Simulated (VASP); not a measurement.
# CaH3 (P6/mmm) in VASP: single point with PBE

Aim: the single point of CaH3 with PBE.

Program: VASP 6.6.1. These are calculated values, not measurements. Logs are shortened: lines on timing, memory, paths and dates and some standing lists are left out, and cuts for length are marked.

**1. The cell of the first run**

Symmetry: P6/mmm, No. 191, hexagonal system. The conventional cell has a = 5.703 Å, b = 5.703 Å, c = 2.968 Å, α = 90.00°, β = 90.00°, γ = 120.00°. Ca (site symmetry -6m2) has 12 H at 2.41 Å and 2 Ca at 2.97 Å within 3.2 Å. H (site symmetry m2m) has 3 H at 1.88 to 1.91 Å and 4 Ca at 2.41 Å within 2.5 Å.

**2. Single point, PBE**

The input, INCAR:

```
PREC = Accurate
ENCUT = 500
EDIFF = 1E-6
ISMEAR = 0
SIGMA = 0.1
LREAL = F
LASPH = T
NELM = 120
ALGO = Normal
ISIF = 2
LWAVE = F
LCHARG = F
GGA = PE
NBANDS = 23
GGA_COMPAT = F
```

The input, KPOINTS:

```
regular mesh
0
Gamma
  6 6 4
```

The input, POSCAR:

```
CaH3
1.0
    5.7030173200      0.0000000000      0.0000000000
   -2.8515086600      4.9389578773      0.0000000000
    0.0000000000      0.0000000000      2.9679329939
Ca H
2 6
Direct
    0.6666666667      0.3333333333      0.5272871432
    0.3333333333      0.6666666667      0.5272871432
    0.3350708417      0.0000000000      1.0272908652
    0.6649291583      0.0000000000      1.0272908652
    0.0000000000      0.3350708417      1.0272908652
    0.3350708417      0.3350708417      1.0272908652
    0.0000000000      0.6649291583      1.0272908652
    0.6649291583      0.6649291583      1.0272908652
```

Potentials or basis: VASP PAW PBE potentials, release 64 (Ca_sv, H).

Launch:

```console
> cat potpaw_PBE.64/Ca_sv/POTCAR potpaw_PBE.64/H/POTCAR > POTCAR
> mpirun -np 1 vasp_std > vasp.out
```

OUTCAR:

```text
PREC = Accurate
   ENCUT = 500
   EDIFF = 1E-6
   ISMEAR = 0
   LREAL = F
   LASPH = T
   NELM = 120
   ISIF = 2
   GGA = PE

 ion  position               nearest neighbor table
   1  0.667  0.333  0.527-
   2  0.333  0.667  0.527-
   3  0.335  0.000  0.027-
   4  0.665  0.000  0.027-
   5  0.000  0.335  0.027-
   6  0.335  0.335  0.027-
   7  0.000  0.665  0.027-
   8  0.665  0.665  0.027-

  LATTYP: Found a hexagonal cell.
 ALAT       =     5.7030173200
 C/A-ratio  =     0.5204145152

  Lattice vectors:

 A1 = (   5.7030173200,   0.0000000000,   0.0000000000)
 A2 = (  -2.8515086600,   4.9389578773,   0.0000000000)
 A3 = (   0.0000000000,   0.0000000000,   2.9679329939)

Analysis of symmetry for initial positions (statically):
=====================================================================
 Subroutine PRICEL returns:
 Original cell was already a primitive cell.

 Routine SETGRP: Setting up the symmetry group for a
 hexagonal supercell.

 Subroutine GETGRP returns: Found 24 space group operations
 (whereof 12 operations were pure point group operations)
 out of a pool of 24 trial point group operations.

The static configuration has the point symmetry C_6v.
 The point group associated with its full space group is D_6h.

Analysis of symmetry for dynamics (positions and initial velocities):
=====================================================================
 Subroutine PRICEL returns:
 Original cell was already a primitive cell.

 Routine SETGRP: Setting up the symmetry group for a
 hexagonal supercell.

 Subroutine GETGRP returns: Found 24 space group operations
 (whereof 12 operations were pure point group operations)
 out of a pool of 24 trial point group operations.

The dynamic configuration has the point symmetry C_6v.
 The point group associated with its full space group is D_6h.

 Subroutine INISYM returns: Found 24 space group operations
 (whereof 12 operations are pure point group operations),
 and found     1 'primitive' translations

----------------------------------------------------------------------------------------

                                     Primitive cell

  volume of cell :      83.5977

  direct lattice vectors                    reciprocal lattice vectors
     5.703017320  0.000000000  0.000000000     0.175345776  0.101235931  0.000000000
    -2.851508660  4.938957877  0.000000000     0.000000000  0.202471862  0.000000000
     0.000000000  0.000000000  2.967932994     0.000000000  0.000000000  0.336934830

  length of vectors
     5.703017320  5.703017320  2.967932994     0.202471862  0.202471862  0.336934830

  position of ions in fractional coordinates (direct lattice)
     0.666666667  0.333333333  0.527287143
     0.333333333  0.666666667  0.527287143
     0.335070842  0.000000000  0.027290865
     0.664929158  0.000000000  0.027290865
     1.000000000  0.335070842  0.027290865
     0.335070842  0.335070842  0.027290865
     1.000000000  0.664929158  0.027290865
     0.664929158  0.664929158  0.027290865

  ion indices of the primitive-cell ions
   primitive index   ion index
                 1           1
                 2           2
                 3           3
                 4           4
                 5           5
                 6           6
                 7           7
                 8           8

----------------------------------------------------------------------------------------

 KPOINTS: regular mesh

Automatic generation of k-mesh.
 Grid dimensions read from file:
 generate k-points for:    6    6    4

 Generating k-lattice:

  Cartesian coordinates                     Fractional coordinates (reciprocal lattice)
     0.029224296  0.016872655  0.000000000     0.166666667 -0.000000000  0.000000000
     0.000000000  0.033745310  0.000000000     0.000000000  0.166666667  0.000000000
     0.000000000  0.000000000  0.084233708     0.000000000  0.000000000  0.250000000

  Length of vectors
     0.033745310  0.033745310  0.084233708

  Shift w.r.t. Gamma in fractional coordinates (k-lattice)
     0.000000000  0.000000000  0.000000000

 Subroutine IBZKPT returns following result:
 ===========================================

 Found     21 irreducible k-points:

 Following reciprocal coordinates:
            Coordinates               Weight
  0.000000  0.000000  0.000000      1.000000
  0.166667 -0.000000  0.000000      6.000000
  0.333333  0.000000  0.000000      6.000000
  0.500000  0.000000  0.000000      3.000000
  0.166667  0.166667  0.000000      6.000000
  0.333333  0.166667  0.000000     12.000000
[... 13 lines left out ...]
  0.333333  0.166667  0.500000     12.000000
  0.333333  0.333333  0.500000      2.000000
   k-points           NKPTS =     21   k-points in BZ     NKDIM =     21   number of bands    NBANDS=     23
   number of dos      NEDOS =    301   number of ions     NIONS =      8
   total plane-waves  NPLWV =  42336
   dimension x,y,z NGX =    42 NGY =   42 NGZ =   24
   dimension x,y,z NGXF=    84 NGYF=   84 NGZF=   48
   ions per type =               2   6
   NGX,Y,Z   is equivalent  to a cutoff of  12.24, 12.24, 13.44 a.u.
   NGXF,Y,Z  is equivalent  to a cutoff of  24.49, 24.49, 26.89 a.u.
 SYSTEM =  unknown system
   PREC   = accura    normal or accurate (medium, high low for compatibility)
   ISTART =      0    job   : 0-new  1-cont  2-samecut
   ICHARG =      2    charge: 1-file 2-atom 10-const
   ISPIN  =      1    spin polarized calculation?
   LNONCOLLINEAR =      F non collinear calculations
   LSORBIT =      F    spin-orbit coupling
   LASPH  =      T    aspherical Exc in radial PAW
   ENCUT  =  500.0 eV  36.75 Ry    6.06 a.u.  10.40 10.40  5.41*2*pi/ulx,y,z
   NELM   =    120;   NELMIN=  2; NELMDL= -5     # of ELM steps
   EDIFF  = 0.1E-05   stopping-criterion for ELM
   LREAL  =      F    real-space projection
   EDIFFG = 0.1E-04   stopping-criterion for IOM
   NSW    =      0    number of steps for IOM
   IBRION =     -1    ionic relax: 0-MD 1-quasi-New 2-CG
   NFREE  =      0    steps in history (QN), initial steepest desc. (CG)
   ISIF   =      2    stress and relaxation
   ISYM   =      2    0-nonsym 1-usesym 2-fastsym
   POTIM  = 0.5000    time-step for ionic-motion
   TEBEG  =    0.0;   TEEND  =   0.0 temperature during run
   PSTRESS=    0.0 pullay stress
   NELECT =      26.0000    total number of electrons
   NUPDOWN=      -1.0000    fix difference up-down
   EMIN   =  10.00;   EMAX   =-10.00  energy-range for DOS
   EFERMI =   0.00;   METHOD = LEGACY
   ISMEAR =     0;   SIGMA  =   0.10  broadening in eV -4-tet -1-fermi 0-gaus
   EFERMI_NEDOS =   21; number of points for ismear=-14 and -15
   IALGO  =     38    algorithm
   IMIX   =      4    mixing-type and parameters
     AMIX     =   0.40;   BMIX     =  1.00
     AMIX_MAG =   1.60;   BMIX_MAG =  1.00
  volume/ion in A,a.u.               =      10.45        70.52
  Fermi-wavevector in a.u.,A,eV,Ry     =   1.109178  2.096042 16.738919  1.230276
  Thomas-Fermi vector in A             =   2.245714
   LORBIT       =      0    0 simple, 1 ext, 2 COOP (PROOUT), +10 PAW based schemes
   GGA     = PE    functional components
   LHFCALC =     F    Hartree Fock is set to
   AEXX    =    0.0000 exact exchange contribution
   IVDW    =     0    specifies the selected vdW correction
   LEPSILON=     F    determine dielectric tensor
   LRPA    =     F    only Hartree local field effects (RPA)
 non-spin polarized calculation
 Gauss-broadening in eV      SIGMA  =   0.10
  energy-cutoff  :      500.00
  volume of cell :       83.60
 maximum number of plane-waves:      2148
 NGX is ok and might be reduce to    42
   NGX = 21   NGY = 21   NGZ = 11

 number of electron      25.9999994 magnetization

 Free energy of the ion-electron system (eV)
  ---------------------------------------------------
  ext. energy  EPLUGINS =         0.00000000
  ---------------------------------------------------
  free energy    TOTEN  =       -22.89172753 eV

  energy without entropy =      -22.88620595  energy(sigma->0) =      -22.88896674

 E-fermi :   1.8509     XC(G=0):  -8.7530

 val. band max:        1.8230129425   @ k =   0.5000   0.0000   0.0000
 cond. band min:       1.9540713616   @ k =   0.3333   0.1667   0.5000
 fundamental gap:      0.1310584192
 Fermi energy:         1.8509465629

 k-point     1 :       0.0000    0.0000    0.0000
  band No.  band energies     occupation
      1     -39.0947      2.00000
      2     -39.0292      2.00000
      3     -20.2354      2.00000
      4     -20.2354      2.00000
      5     -19.9418      2.00000
      6     -19.9418      2.00000
[... 15 lines left out ...]
     22       7.6220      0.00000
     23       7.6220      0.00000

 k-point     2 :       0.1667   -0.0000    0.0000
  band No.  band energies     occupation
      1     -39.0908      2.00000
      2     -39.0331      2.00000
      3     -20.2433      2.00000
      4     -20.2224      2.00000
      5     -19.9564      2.00000
      6     -19.9336      2.00000
[... 15 lines left out ...]
     22       7.5661      0.00000
     23       7.6624      0.00000

 k-point     3 :       0.3333    0.0000    0.0000
  band No.  band energies     occupation
      1     -39.0809      2.00000
      2     -39.0431      2.00000
      3     -20.2581      2.00000
      4     -20.1913      2.00000
      5     -19.9907      2.00000
      6     -19.9185      2.00000
[... 15 lines left out ...]
     22       7.9471      0.00000
     23       7.9529      0.00000

 k-point     4 :       0.5000    0.0000    0.0000
  band No.  band energies     occupation
      1     -39.0730      2.00000
      2     -39.0511      2.00000
      3     -20.2650      2.00000
      4     -20.1709      2.00000
      5     -20.0127      2.00000
      6     -19.9114      2.00000
[... 15 lines left out ...]
     22       7.9699      0.00000
     23       8.3188      0.00000

 k-point     5 :       0.1667    0.1667    0.0000
  band No.  band energies     occupation
      1     -39.0838      2.00000
      2     -39.0402      2.00000
      3     -20.2575      2.00000
      4     -20.1954      2.00000
      5     -19.9855      2.00000
      6     -19.9195      2.00000
[... 15 lines left out ...]
     22       7.7305      0.00000
     23       8.0726      0.00000

 k-point     6 :       0.3333    0.1667    0.0000
  band No.  band energies     occupation
      1     -39.0729      2.00000
      2     -39.0511      2.00000
      3     -20.2718      2.00000
      4     -20.1542      2.00000
      5     -20.0286      2.00000
      6     -19.9053      2.00000
[... 15 lines left out ...]
     22       7.9260      0.00000
     23       8.1486      0.00000

 k-point     7 :       0.3333    0.3333    0.0000
  band No.  band energies     occupation
      1     -39.0621      2.00000
      2     -39.0621      2.00000
      3     -20.2808      2.00000
      4     -20.0915      2.00000
      5     -20.0915      2.00000
      6     -19.8968      2.00000
[... 275 lines left out ...]
     22       6.7442      0.00000
     23       7.7918      0.00000

 k-point    18 :       0.5000    0.0000    0.5000
  band No.  band energies     occupation
      1     -38.9453      2.00000
      2     -38.9259      2.00000
      3     -20.6959      2.00000
      4     -20.6491      2.00000
      5     -20.0894      2.00000
      6     -20.0085      2.00000
[... 15 lines left out ...]
     22       6.8821      0.00000
     23       7.2917      0.00000

 k-point    19 :       0.1667    0.1667    0.5000
  band No.  band energies     occupation
      1     -38.9550      2.00000
      2     -38.9161      2.00000
      3     -20.7194      2.00000
      4     -20.6258      2.00000
      5     -20.0840      2.00000
      6     -20.0330      2.00000
[... 15 lines left out ...]
     22       6.9584      0.00000
     23       7.9578      0.00000

 k-point    20 :       0.3333    0.1667    0.5000
  band No.  band energies     occupation
      1     -38.9453      2.00000
      2     -38.9259      2.00000
      3     -20.6960      2.00000
      4     -20.6491      2.00000
      5     -20.0939      2.00000
      6     -19.9970      2.00000
[... 15 lines left out ...]
     22       6.7069      0.00000
     23       7.2214      0.00000

 k-point    21 :       0.3333    0.3333    0.5000
  band No.  band energies     occupation
      1     -38.9356      2.00000
      2     -38.9356      2.00000
      3     -20.6725      2.00000
      4     -20.6725      2.00000
      5     -20.1001      2.00000
      6     -19.9461      2.00000
[... 15 lines left out ...]
     22       6.6115      0.00000
     23       6.6115      0.00000

------------------------ aborting loop because EDIFF is reached ----------------------------------------

  FORCE on cell =-STRESS in cart. coord.  units (eV):
  Direction    XX          YY          ZZ          XY          YZ          ZX
  --------------------------------------------------------------------------------------
  -------------------------------------------------------------------------------------
  Total       -0.1675516     -0.1675516      0.0803628      0.0000000      0.0000000      0.0000000
  in kB       -3.2111823     -3.2111823      1.5401795      0.0000000      0.0000000      0.0000000
  external PRESSURE =      -1.6273951 kB  Pullay stress =       0.0000000 kB

 VOLUME and BASIS-vectors are now :
 -----------------------------------------------------------------------------
  energy-cutoff  :      500.00
  volume of cell :       83.60
      direct lattice vectors                 reciprocal lattice vectors
     5.703017320  0.000000000  0.000000000     0.175345776  0.101235931  0.000000000
    -2.851508660  4.938957877  0.000000000     0.000000000  0.202471862  0.000000000
     0.000000000  0.000000000  2.967932994     0.000000000  0.000000000  0.336934830

 POSITION                                       TOTAL-FORCE (eV/Angst)
 -----------------------------------------------------------------------------------
      2.85151      1.64632      1.56495         0.000000     -0.000000      0.000000
     -0.00000      3.29264      1.56495         0.000000     -0.000000     -0.000000
      1.91091      0.00000      0.08100        -0.008352     -0.000000     -0.000000
      3.79210      0.00000      0.08100         0.008352     -0.000000      0.000000
     -0.95546      1.65490      0.08100         0.004176     -0.007233      0.000000
      0.95546      1.65490      0.08100        -0.004176     -0.007233     -0.000000
     -1.89605      3.28406      0.08100        -0.004176      0.007233     -0.000000
      1.89605      3.28406      0.08100         0.004176      0.007233      0.000000
 -----------------------------------------------------------------------------------
    total drift:                               -0.000000      0.000000     -0.002394

  FREE ENERGIE OF THE ION-ELECTRON SYSTEM (eV)
  ---------------------------------------------------
  free  energy   TOTEN  =       -22.8917275273 eV

  energy  without entropy=      -22.8862059508  energy(sigma->0) =      -22.88896674
```

Run time: 19 s. Hardware: 1 thread of Intel Xeon 6975P-C (Granite Rapids), shared host; peak memory 0.2 GiB.

Results:

| Item | Value |
| --- | --- |
| Free energy | -22.8917 eV |
| Pressure | -0.2 GPa |
| Largest force | 0.008 eV/Å |
| Band gap on the k mesh | zero (band 13 reaches 2.41 eV, above the bottom of band 14 at 0.76 eV) |

Forces on the atoms (eV/Å):
```
Ca   0.000  0.000  0.000
Ca   0.000  0.000  0.000
H   -0.008  0.000  0.000
H    0.008  0.000  0.000
H    0.004 -0.007  0.000
H   -0.004 -0.007  0.000
H   -0.004  0.007  0.000
H    0.004  0.007  0.000
```

Stress tensor (GPa, compression positive):
```
-0.32  0.00  0.00
 0.00 -0.32  0.00
 0.00  0.00  0.15
```

Caveat: the k points lie up to 0.53 Å⁻¹ apart.
